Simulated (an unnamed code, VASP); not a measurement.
# Two plane-wave programs on Mg2ZnO3

The input POSCAR:

```
Mg2ZnO3
1.0
    3.0301642563     -0.0000000029      0.0000000000
   -1.5150821256      2.6241992250      0.0000000000
    0.0000000000      0.0000000000      7.3954575136
Mg Zn O
2 1 3
Direct
    0.3333333333      0.6666666667      0.6658139859
    0.6666666667      0.3333333333      0.3341860141
    0.0000000000      0.0000000000      0.0000000000
    0.3333333333      0.6666666667      0.1724730458
    0.6666666667      0.3333333333      0.8275269542
    0.0000000000      0.0000000000      0.5000000000
```

The input INCAR.step1:

```
SYSTEM = Mg2ZnO3
PREC = Accurate ; ENCUT = 520
ISMEAR = 0 ; SIGMA = 0.02
LREAL = .False. ; LASPH = .True.
NELM = 60 ; NBANDS = 26
GGA = PE ; ALGO = Normal
EDIFF = 1E-4 ; LWAVE = .True.
LCHARG = .False.
```

Contents of INCAR.step2:

```
SYSTEM = Mg2ZnO3
PREC = Accurate ; ENCUT = 520
EDIFF = 1E-6 ; ISMEAR = 0
SIGMA = 0.02 ; LREAL = .False.
LASPH = .True. ; NELM = 60
ALGO = Normal ; ISIF = 2
LWAVE = .False. ; LCHARG = .True.
METAGGA = R2SCAN ; LMIXTAU = .True.
LELF = .True. ; LVHAR = .True.
NBANDS = 26 ; ISTART = 1
```

File KPOINTS:

```
Automatic mesh
0
Gamma
  12 12 4
  0 0 0
```

Input for the unnamed code:

```yaml
crystal:
  lattice:
    - [3.0301642563, -2.9e-09, 0.0]
    - [-1.5150821256, 2.624199225, 0.0]
    - [0.0, 0.0, 7.3954575136]
  atoms:
    - { symbol: Mg, position: [0.3333333333, 0.6666666667, 0.6658139859] }
    - { symbol: Mg, position: [0.6666666667, 0.3333333333, 0.3341860141] }
    - { symbol: Zn, position: [0.0, 0.0, 0.0] }
    - { symbol: O, position: [0.3333333333, 0.6666666667, 0.1724730458] }
    - { symbol: O, position: [0.6666666667, 0.3333333333, 0.8275269542] }
    - { symbol: O, position: [0.0, 0.0, 0.5] }
basis:
  ecutwfc: 500
kpoints:
  mp_grid: { grid: [12, 12, 4] }
  band_path:
    path:
      - [[0.0, 0.0, 0.0], [0.5, 0.0, 0.0], [0.33333333, 0.33333333, 0.0], [0.0, 0.0, 0.0], [0.0, 0.0, 0.5], [0.5, 0.0, 0.5], [0.33333333, 0.33333333, 0.5], [0.0, 0.0, 0.5]]
      - [[0.5, 0.0, 0.5], [0.5, 0.0, 0.0]]
      - [[0.33333333, 0.33333333, 0.5], [0.33333333, 0.33333333, 0.0]]
    npoints: 14
hamiltonian:
  xc: r2scan
scf:
  occupations: { method: gaussian, width: 0.02 }
  n_extra_bands: 15
output:
  forces: true
  stress: true
  eigenvalues: true
  populations: true
  dos: { projected: true, de: 0.02, nscf_kmesh: { grid: [18, 18, 6] } }
  bader: true
  write_density: true
  write_potential: true
  elf: true
  volumetric_format: npy
```

Alike in both runs: task single point; functional r2SCAN; k mesh 12 × 12 × 4; occupations gaussian, width 0.02 eV; no spin polarisation.

|  | VASP | unnamed code |
| --- | --- | --- |
| version | VASP 6.6.1 | unnamed code |
| potentials or method | VASP PAW PBE potentials, release 64 (Mg, Zn, O), cutoff 520 eV | scalar-relativistic, plane waves, PAW |
| valence electrons in the cell | 34 | 50 |

The unnamed code gave:

| Item | Value |
| --- | --- |
| gap on the k mesh at the Fermi level (eV) | 3.62 |
| least direct gap on the mesh (eV) | 3.71 |
| pressure (GPa) | -6.2 |
| traceless stress, the component that is largest in VASP (GPa) | 0.19 |
| rms of the force components (eV/Å) | 0.042 |

Task: Estimate VASP's values.

Result: gap on the k mesh at the Fermi level (eV): 3.60; least direct gap on the mesh (eV): 3.69; pressure (GPa): -6.5; traceless stress, the component that is largest in VASP (GPa): 0.13; rms of the force components (eV/Å): 0.012.

VASP's potentials were made for PBE, not for r2SCAN. Atom by atom the forces differ by 0.032 eV/Å (rms over components). VASP's potentials hold 34 valence electrons a cell and the unnamed code's 50, so a difference there can come from the potentials and not from the codes.

How long it took:

|  | unnamed code | VASP |
| --- | --- | --- |
| wall time | 109 s | not given |
| run on | 1 thread | 1 core |
| processor | Intel Xeon at 2.7 GHz | Intel Xeon 8259CL |
| launch command | `dft run input.yaml --threads 1 --pin off --max-ram 2560MiB --backend cpu --events-out ev --progress --plain --runs-dir out` | `mpirun -np 1 vasp_std > vasp.out` |

Each run was timed once on a shared host, so it is rough. A time includes anything else that the run computed. The unnamed code was a development build.
